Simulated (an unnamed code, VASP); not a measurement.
**One calculation of BaCa2P2, two programs**

The input INCAR:

```
PREC = Accurate
ENCUT = 600
EDIFF = 1E-6
ISMEAR = 0
SIGMA = 0.1
LREAL = False
LASPH = True
NELM = 80
ALGO = Normal
ISIF = 3
LWAVE = False
LCHARG = False
GGA = PE
IBRION = 2
NSW = 90
EDIFFG = -0.04
```

KPOINTS

```
Automatic mesh
0
Gamma
  6 6 4
```

The input POSCAR:

```
BaCa2P2
1.0
    4.8026016470      0.0000000000      0.0000000000
   -2.4013008235      4.1591750306      0.0000000000
    0.0000000000      0.0000000000      6.5716252316
Ba Ca P
1 2 2
Direct
    0.0000000000      0.0000000000      0.0000000000
    0.3333333333      0.6666666667      0.5744000000
    0.6666666667      0.3333333333      0.4256000000
    0.3333333333      0.6666666667      0.7663000000
    0.6666666667      0.3333333333      0.2337000000
```

Input for the unnamed code:

```yaml
crystal:
  lattice:
    - [4.802601647, 0.0, 0.0]
    - [-2.4013008235, 4.1591750306, 0.0]
    - [0.0, 0.0, 6.5716252316]
  atoms:
    - { symbol: Ba, position: [0.0, 0.0, 0.0] }
    - { symbol: Ca, position: [0.3333333333, 0.6666666667, 0.5744] }
    - { symbol: Ca, position: [0.6666666667, 0.3333333333, 0.4256] }
    - { symbol: P, position: [0.3333333333, 0.6666666667, 0.7663] }
    - { symbol: P, position: [0.6666666667, 0.3333333333, 0.2337] }
basis:
  ecutwfc: 420
kpoints:
  mp_grid: { grid: [6, 6, 4] }
hamiltonian:
  xc: pbe
scf:
  occupations: { method: gaussian, width: 0.1 }
  lower_state_search: "off"
output:
  forces: true
  stress: true
  eigenvalues: true
relax:
  adjacent_minimum: "off"
  f_tol: 0.04
  max_steps: 70
  cell: { stress_tol: 0.4 }
```

Alike in both runs: task relaxation of cell and atoms; functional PBE; k mesh 6 × 6 × 4; occupations gaussian, width 0.1 eV; no spin polarisation.

```csv
,VASP,unnamed code
version,VASP 6.6.1,unnamed code
potentials or method,"VASP PAW PBE potentials, release 64 (Ba_sv, Ca_sv, P)","scalar-relativistic, plane waves, PAW"
plane-wave cutoff (eV),600,420
valence electrons in the cell,40,40
```

|  | VASP | unnamed code | unnamed code less VASP |
| --- | --- | --- | --- |
| gap on the k mesh at the Fermi level, each at its own relaxed structure (eV) | 1.48 | 1.48 | -0.006 |
| relaxed volume (Å³/atom) | 31.19 | 31.00 | -0.195 |
| relaxed length of the cell vector where the two differ most in proportion (Å) | 7.886 | 7.775 | -0.1114 |

Spin-orbit coupling is off throughout. Noted on VASP's run: the volume moved by over 15 %.

How long it took:

- unnamed code: 123 s of wall time on 1 thread of an Arm Neoverse V1, started by `dft run input.yaml --threads 1 --pin off --max-ram 2560MiB --backend cpu --events-out ev --progress --plain --runs-dir out`.

Each time is that of a single run on a host shared with other jobs, which can slow it. The unnamed code's time covers its whole relaxation, of 13 steps. The unnamed code was a development build. These times show the scale of the cost.
